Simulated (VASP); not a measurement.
# FeB3 (I4/mmm) in VASP: a series of runs

Runs on FeB3. Level: PBE. Tasks: single point, relaxation of cell and atoms.

Program: VASP 6.6.1. These are calculated values, not measurements. Logs are shortened: lines on timing, memory, paths and dates and some standing lists are left out, and cuts for length are marked.

## 1. The cell of the first run

The structure is tetragonal, space group I4/mmm (No. 139). Conventional cell: a = 2.922 Å, b = 2.922 Å, c = 6.329 Å, α = 90.00°, β = 90.00°, γ = 90.00°. Fe (site symmetry 4/mmm) has 12 B at 2.07 to 2.15 Å within 2.7 Å. Within 2.7 Å of B (site symmetry 4/mmm) lie 4 Fe at 2.07 Å and 8 B at 2.15 Å. Within 2.7 Å of B (site symmetry -4m2) lie 8 B at 2.07 to 2.15 Å and 4 Fe at 2.15 Å.

## 2. Single point, PBE

Contents of INCAR:

```
SYSTEM = FeB3
ALGO = Normal
EDIFF = 1E-7
ENCUT = 520
GGA = PE
ISIF = 2
ISMEAR = 0
LASPH = .TRUE.
LCHARG = .FALSE.
LREAL = .FALSE.
LWAVE = .FALSE.
NBANDS = 16
NELM = 80
PREC = Accurate
SIGMA = 0.1
```

Contents of KPOINTS:

```
k-points
0
G
  22 22 22
  0 0 0
```

Contents of POSCAR:

```
FeB3
1.0
   -1.4610009055      1.4610009055      3.1642851380
    1.4610009055     -1.4610009055      3.1642851380
    1.4610009055      1.4610009055     -3.1642851380
Fe B
1 3
Direct
    0.0000000000      0.0000000000      0.0000000000
    0.5000000000      0.5000000000      0.0000000000
    0.2500000000      0.7500000000      0.5000000000
    0.7500000000      0.2500000000      0.5000000000
```

Potentials or basis: VASP PAW PBE potentials, release 64 (Fe, B).

The run is started by

```console
> cat potpaw_PBE.64/Fe/POTCAR potpaw_PBE.64/B/POTCAR > POTCAR
> mpirun -np 1 vasp_std > vasp.out
```

OUTCAR:

```text
SYSTEM = FeB3
   EDIFF = 1E-7
   ENCUT = 520
   GGA = PE
   ISIF = 2
   ISMEAR = 0
   LASPH = .TRUE.
   LREAL = .FALSE.
   NELM = 80
   PREC = Accurate

 ion  position               nearest neighbor table
   1  0.000  0.000  0.000-   2 2.07   2 2.07   2 2.07   2 2.07   4 2.15   3 2.15   4 2.15   3 2.15
                             4 2.15   4 2.15   3 2.15   3 2.15
   2  0.500  0.500  0.000-   1 2.07   1 2.07   1 2.07   1 2.07   4 2.15   3 2.15   4 2.15   3 2.15
                             3 2.15   3 2.15   4 2.15   4 2.15
   3  0.250  0.750  0.500-   4 2.07   4 2.07   4 2.07   4 2.07   2 2.15   1 2.15   2 2.15   1 2.15
                             1 2.15   1 2.15   2 2.15   2 2.15
   4  0.750  0.250  0.500-   3 2.07   3 2.07   3 2.07   3 2.07   2 2.15   1 2.15   2 2.15   1 2.15
                             2 2.15   2 2.15   1 2.15   1 2.15

  LATTYP: Found a body centered tetragonal cell.
 ALAT       =     2.9220018110
 C/A-ratio  =     2.1658337966

  Lattice vectors:

 A1 = (  -1.4610009055,   1.4610009055,   3.1642851380)
 A2 = (   1.4610009055,  -1.4610009055,   3.1642851380)
 A3 = (   1.4610009055,   1.4610009055,  -3.1642851380)

Analysis of symmetry for initial positions (statically):
=====================================================================
 Subroutine PRICEL returns:
 Original cell was already a primitive cell.

 Routine SETGRP: Setting up the symmetry group for a
 body centered tetragonal supercell.

 Subroutine GETGRP returns: Found 16 space group operations
 (whereof 16 operations were pure point group operations)
 out of a pool of 16 trial point group operations.

The static configuration has the point symmetry D_4h.

Analysis of symmetry for dynamics (positions and initial velocities):
=====================================================================
 Subroutine PRICEL returns:
 Original cell was already a primitive cell.

 Routine SETGRP: Setting up the symmetry group for a
 body centered tetragonal supercell.

 Subroutine GETGRP returns: Found 16 space group operations
 (whereof 16 operations were pure point group operations)
 out of a pool of 16 trial point group operations.

The dynamic configuration has the point symmetry D_4h.

 Subroutine INISYM returns: Found 16 space group operations
 (whereof 16 operations are pure point group operations),
 and found     1 'primitive' translations

----------------------------------------------------------------------------------------

                                     Primitive cell

  volume of cell :      27.0170

  direct lattice vectors                    reciprocal lattice vectors
    -1.461000905  1.461000905  3.164285138     0.000000000  0.342231136  0.158013573
     1.461000905 -1.461000905  3.164285138     0.342231136  0.000000000  0.158013573
     1.461000905  1.461000905 -3.164285138     0.342231136  0.342231136  0.000000000

  length of vectors
     3.779119967  3.779119967  3.779119967     0.376948856  0.376948856  0.483987914

  position of ions in fractional coordinates (direct lattice)
     0.000000000  0.000000000  0.000000000
     0.500000000  0.500000000  0.000000000
     0.250000000  0.750000000  0.500000000
     0.750000000  0.250000000  0.500000000

  ion indices of the primitive-cell ions
   primitive index   ion index
                 1           1
                 2           2
                 3           3
                 4           4

----------------------------------------------------------------------------------------

 KPOINTS: k-points

Automatic generation of k-mesh.
 Grid dimensions read from file:
 generate k-points for:   22   22   22

 Generating k-lattice:

  Cartesian coordinates                     Fractional coordinates (reciprocal lattice)
     0.000000000  0.015555961  0.007182435     0.045454545  0.000000000  0.000000000
     0.015555961  0.000000000  0.007182435     0.000000000  0.045454545  0.000000000
     0.015555961  0.015555961  0.000000000     0.000000000  0.000000000  0.045454545

  Length of vectors
     0.017134039  0.017134039  0.021999451

  Shift w.r.t. Gamma in fractional coordinates (k-lattice)
     0.000000000  0.000000000  0.000000000

 Subroutine IBZKPT returns following result:
 ===========================================

 Found    834 irreducible k-points:

 Following reciprocal coordinates:
            Coordinates               Weight
  0.000000  0.000000  0.000000      1.000000
  0.045455 -0.000000  0.000000      8.000000
  0.090909 -0.000000  0.000000      8.000000
  0.136364  0.000000  0.000000      8.000000
  0.181818  0.000000 -0.000000      8.000000
  0.227273  0.000000  0.000000      8.000000
[... 16 lines left out ...]
  0.500000  0.045455  0.000000     16.000000
 -0.454545  0.045455  0.000000     16.000000
 [... further k-points ...]
   k-points           NKPTS =    834   k-points in BZ     NKDIM =    834   number of bands    NBANDS=     16
   number of dos      NEDOS =    301   number of ions     NIONS =      4
   total plane-waves  NPLWV =  21952
   dimension x,y,z NGX =    28 NGY =   28 NGZ =   28
   dimension x,y,z NGXF=    56 NGYF=   56 NGZF=   56
   ions per type =               1   3
   NGX,Y,Z   is equivalent  to a cutoff of  12.32, 12.32, 12.32 a.u.
   NGXF,Y,Z  is equivalent  to a cutoff of  24.63, 24.63, 24.63 a.u.
 SYSTEM =  FeB3
   PREC   = accura    normal or accurate (medium, high low for compatibility)
   ISTART =      0    job   : 0-new  1-cont  2-samecut
   ICHARG =      2    charge: 1-file 2-atom 10-const
   ISPIN  =      1    spin polarized calculation?
   LNONCOLLINEAR =      F non collinear calculations
   LSORBIT =      F    spin-orbit coupling
   LASPH  =      T    aspherical Exc in radial PAW
   ENCUT  =  520.0 eV  38.22 Ry    6.18 a.u.   7.03  7.03  7.03*2*pi/ulx,y,z
   NELM   =     80;   NELMIN=  2; NELMDL= -5     # of ELM steps
   EDIFF  = 0.1E-06   stopping-criterion for ELM
   LREAL  =      F    real-space projection
   EDIFFG = 0.1E-05   stopping-criterion for IOM
   NSW    =      0    number of steps for IOM
   IBRION =     -1    ionic relax: 0-MD 1-quasi-New 2-CG
   NFREE  =      0    steps in history (QN), initial steepest desc. (CG)
   ISIF   =      2    stress and relaxation
   ISYM   =      2    0-nonsym 1-usesym 2-fastsym
   POTIM  = 0.5000    time-step for ionic-motion
   TEBEG  =    0.0;   TEEND  =   0.0 temperature during run
   PSTRESS=    0.0 pullay stress
   NELECT =      17.0000    total number of electrons
   NUPDOWN=      -1.0000    fix difference up-down
   EMIN   =  10.00;   EMAX   =-10.00  energy-range for DOS
   EFERMI =   0.00;   METHOD = LEGACY
   ISMEAR =     0;   SIGMA  =   0.10  broadening in eV -4-tet -1-fermi 0-gaus
   EFERMI_NEDOS =   21; number of points for ismear=-14 and -15
   IALGO  =     38    algorithm
   IMIX   =      4    mixing-type and parameters
     AMIX     =   0.40;   BMIX     =  1.00
     AMIX_MAG =   1.60;   BMIX_MAG =  1.00
  volume/ion in A,a.u.               =       6.75        45.58
  Fermi-wavevector in a.u.,A,eV,Ry     =   1.402853  2.651008 26.776233  1.967998
  Thomas-Fermi vector in A             =   2.525574
   LORBIT       =      0    0 simple, 1 ext, 2 COOP (PROOUT), +10 PAW based schemes
   GGA     = PE    functional components
   LHFCALC =     F    Hartree Fock is set to
   AEXX    =    0.0000 exact exchange contribution
   IVDW    =     0    specifies the selected vdW correction
   LEPSILON=     F    determine dielectric tensor
   LRPA    =     F    only Hartree local field effects (RPA)
 non-spin polarized calculation
 Gauss-broadening in eV      SIGMA  =   0.10
  energy-cutoff  :      520.00
  volume of cell :       27.02
 maximum number of plane-waves:       756
   NGX = 15   NGY = 15   NGZ = 15

 number of electron      17.0000002 magnetization

 Free energy of the ion-electron system (eV)
  ---------------------------------------------------
  ext. energy  EPLUGINS =         0.00000000
  ---------------------------------------------------
  free energy    TOTEN  =       -27.02160549 eV

  energy without entropy =      -27.01401996  energy(sigma->0) =      -27.01781273

 E-fermi :   9.6731     XC(G=0): -13.4484

 val. band max:        9.6709489816   @ k =  -0.4091   0.4091   0.1364
 cond. band min:       9.6730818601   @ k =  -0.3636   0.1364   0.0909
 fundamental gap:      0.0021328785
 Fermi energy:         9.6730747346

 k-point     1 :       0.0000    0.0000    0.0000
  band No.  band energies     occupation
      1      -6.8679      2.00000
      2       3.5493      2.00000
      3       4.3391      2.00000
      4       4.6732      2.00000
      5       4.6732      2.00000
      6       4.8955      2.00000
[... 8 lines left out ...]
     15      16.1299      0.00000
     16      19.1754      0.00000

 k-point     2 :       0.0455   -0.0000    0.0000
  band No.  band energies     occupation
      1      -6.8298      2.00000
      2       3.3348      2.00000
      3       4.4424      2.00000
      4       4.6993      2.00000
      5       4.7372      2.00000
      6       4.8671      2.00000
[... 8 lines left out ...]
     15      16.1241      0.00000
     16      19.0236      0.00000

 k-point     3 :       0.0909   -0.0000    0.0000
  band No.  band energies     occupation
      1      -6.7157      2.00000
      2       2.9253      2.00000
      3       4.3824      2.00000
      4       4.7756      2.00000
      5       4.7783      2.00000
      6       5.0647      2.00000
[... 8 lines left out ...]
     15      16.1005      0.00000
     16      18.6073      0.00000
[... 362 lines left out ...]
 k-point    23 :       0.5000    0.0455    0.0000
  band No.  band energies     occupation
      1      -2.7161      2.00000
      2      -2.4461      2.00000
      3       1.8097      2.00000
      4       4.4519      2.00000
      5       4.8385      2.00000
      6       6.5081      2.00000
[... 8 lines left out ...]
     15      17.3309      0.00000
     16      17.6543      0.00000

 k-point    24 :      -0.4545    0.0455    0.0000
  band No.  band energies     occupation
      1      -3.3734      2.00000
      2      -1.7529      2.00000
      3       1.9083      2.00000
      4       4.4388      2.00000
      5       4.8737      2.00000
      6       6.4956      2.00000
[... 8 lines left out ...]
     15      17.2308      0.00000
     16      17.3988      0.00000

 [... further k-points ...]

------------------------ aborting loop because EDIFF is reached ----------------------------------------

  FORCE on cell =-STRESS in cart. coord.  units (eV):
  Direction    XX          YY          ZZ          XY          YZ          ZX
  --------------------------------------------------------------------------------------
  -------------------------------------------------------------------------------------
  Total        0.1293970      0.1293970      0.1072619      0.0000000     -0.0000000      0.0000000
  in kB        7.6735822      7.6735822      6.3609158      0.0000000     -0.0000000      0.0000000
  external PRESSURE =       7.2360268 kB  Pullay stress =       0.0000000 kB

 VOLUME and BASIS-vectors are now :
 -----------------------------------------------------------------------------
  energy-cutoff  :      520.00
  volume of cell :       27.02
      direct lattice vectors                 reciprocal lattice vectors
    -1.461000905  1.461000905  3.164285138     0.000000000  0.342231136  0.158013573
     1.461000905 -1.461000905  3.164285138     0.342231136  0.000000000  0.158013573
     1.461000905  1.461000905 -3.164285138     0.342231136  0.342231136  0.000000000

 POSITION                                       TOTAL-FORCE (eV/Angst)
 -----------------------------------------------------------------------------------
      0.00000      0.00000      0.00000        -0.000000      0.000000     -0.000000
      0.00000      0.00000      3.16429        -0.000000      0.000000     -0.000000
      1.46100     -0.00000      1.58214         0.000000     -0.000000      0.000000
     -0.00000      1.46100      1.58214         0.000000      0.000000      0.000000
 -----------------------------------------------------------------------------------
    total drift:                               -0.000000     -0.000000     -0.000000

  FREE ENERGIE OF THE ION-ELECTRON SYSTEM (eV)
  ---------------------------------------------------
  free  energy   TOTEN  =       -27.0216054893 eV

  energy  without entropy=      -27.0140199647  energy(sigma->0) =      -27.01781273
```

Run time: 11 min. Hardware: 1 thread of Intel Xeon 8259CL, shared host; peak memory 0.46 GiB.

Results:

```yaml
Free_energy: -27.0216 eV
Pressure: 0.7 GPa
Band_gap_on_the_k_mesh: zero (an odd number of electrons rules out a gap without spin polarisation)
```

Caveat: the run has no spin polarisation.

(Part 1 of 2 ends here.)
